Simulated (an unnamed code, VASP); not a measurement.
## One calculation of C, two programs

```
C
1.0
     2.54783    0.00000    0.00000
    -1.27392    2.20649    0.00000
     0.00000    0.00000    4.24377
C
4
Direct
  0.33333 0.66667 0.06283
  0.66667 0.33333 0.56283
  0.33333 0.66667 0.43717
  0.66667 0.33333 0.93717
```

Alike in both runs: task single point; functional LDA; k mesh 13 × 13 × 7; occupations fermi-dirac, width 0.05 eV; no spin polarisation.

|  | VASP | unnamed code |
| --- | --- | --- |
| version | VASP 6.6.1 | unnamed code |
| potentials or method | VASP PAW LDA potentials, release 64 (C), cutoff 520 eV | plane waves (420 eV) with PAW, scalar-relativistic |
| valence electrons in the cell | 16 | 16 |

```csv
,VASP,unnamed code,unnamed code less VASP
gap on the k mesh at the Fermi level (eV),3.37,3.39,+0.020
```

LDA's correlation is that of Perdew and Zunger in VASP and of Perdew and Wang (1992) in the unnamed code.
